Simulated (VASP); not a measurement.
Write the native input for VASP 6.6.1 that does the following.

```
Task                   : single point
Functional             : PBE
Potentials or basis    : VASP PAW PBE potentials, release 64 (Se)
Cutoff                 : 500 eV
k mesh                 : 16 × 16 × 15
Occupations            : fermi-dirac, width 0.1 eV
Spin                   : no spin polarisation
Dipole correction      : no
Further INCAR settings : ALGO = Normal; EDIFF = 1e-06; NBANDS = 9
```

The structure of Se lies in POSCAR:

```
Se
1.0
    2.3164480271      0.0000000000      0.0000000000
   -1.1582240136      2.0061028380      0.0000000000
    0.0000000000      0.0000000000      2.1549209141
Se
1
Direct
    0.0000000000      0.0000000000      0.0000000000
```

This isn't the form of Se at room conditions, which is trigonal, of chains.

These files were run (other wordings do the same):

INCAR

```
SYSTEM = Se
  PREC = Accurate
  ENCUT = 500
  EDIFF = 1E-6
  ISMEAR = -1
  SIGMA = 0.1
  LREAL = .False.
  LASPH = .True.
  NELM = 120
  ALGO = Normal
  ISIF = 2
  LWAVE = .False.
  LCHARG = .True.
  GGA = PE
  LELF = .True.
  LVHAR = .True.
  NBANDS = 9
  GGA_COMPAT = .False.
```

KPOINTS

```
Automatic mesh
0
Gamma
  16 16 15
  0 0 0
```

Potentials or basis: VASP PAW PBE potentials, release 64 (Se).

The run is started by

```sh
$ cat potpaw_PBE.64/Se/POTCAR > POTCAR
$ mpirun -np 1 vasp_std > vasp.out
```

It gave:

The pressure is 280.5 GPa and the band gap on the k mesh is zero (bands 3 and 4 overlap by 18.31 eV).

Caveat: the cell stands under pressure.

Wall time 17 s on 1 thread of Intel(R) Xeon(R) Processor (Emerald Rapids), on a shared host, peak memory 0.13 GiB.
